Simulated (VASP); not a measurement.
Set up this calculation in VASP 6.6.1, as the native input.

- Task: single point
- Functional: revPBE
- Potentials or basis: VASP PAW PBE potentials, release 64 (Cr_pv)
- Cutoff: 520 eV
- k mesh: 10 × 10 × 15
- Occupations: fermi-dirac, width 0.1 eV
- Spin: no spin polarisation
- Dipole correction: no
- Further INCAR settings: ALGO = Normal; EDIFF = 1e-06; NBANDS = 25

The structure of Cr lies in POSCAR:

```
Cr
1.0
    4.4176642612      0.0000000000      0.0000000000
   -2.2088321306      3.8258094756      0.0000000000
    0.0000000000      0.0000000000      2.3928101184
Cr
3
Direct
    0.0000000000      1.0000000000      0.0000000000
    0.3333333333      0.6666666667      0.5000000000
    0.6666666667      0.3333333333      0.5000000000
```

This isn't the form of Cr at room conditions, which is bcc.

These files were run (other wordings do the same):

INCAR

```
SYSTEM = Cr
  PREC = Accurate
  ENCUT = 520
  EDIFF = 1E-6
  ISMEAR = -1
  SIGMA = 0.1
  LREAL = .FALSE.
  LASPH = .TRUE.
  NELM = 80
  ALGO = Normal
  ISIF = 2
  LWAVE = .FALSE.
  LCHARG = .FALSE.
  GGA = RE
  NBANDS = 25
```

KPOINTS

```
Automatic mesh
0
G
  10 10 15
  0 0 0
```

Potentials or basis: VASP PAW PBE potentials, release 64 (Cr_pv).

Command:

```bash
$ cat potpaw_PBE.64/Cr_pv/POTCAR > POTCAR
$ mpirun -np 1 vasp_std > vasp.out
```

It gave:

* Pressure: -20.2 GPa
* Band gap on the k mesh: zero (bands 18 and 19 overlap by 0.49 eV)

Caveat: the cell stands under tension; the PAW data sets were made with another functional, which shifts forces and pressure a little; the run has no spin polarisation.

Run time: 42 s on 1 thread of Intel(R) Xeon(R) 6975P-C (Granite Rapids), on a shared host, peak memory 0.21 GiB.
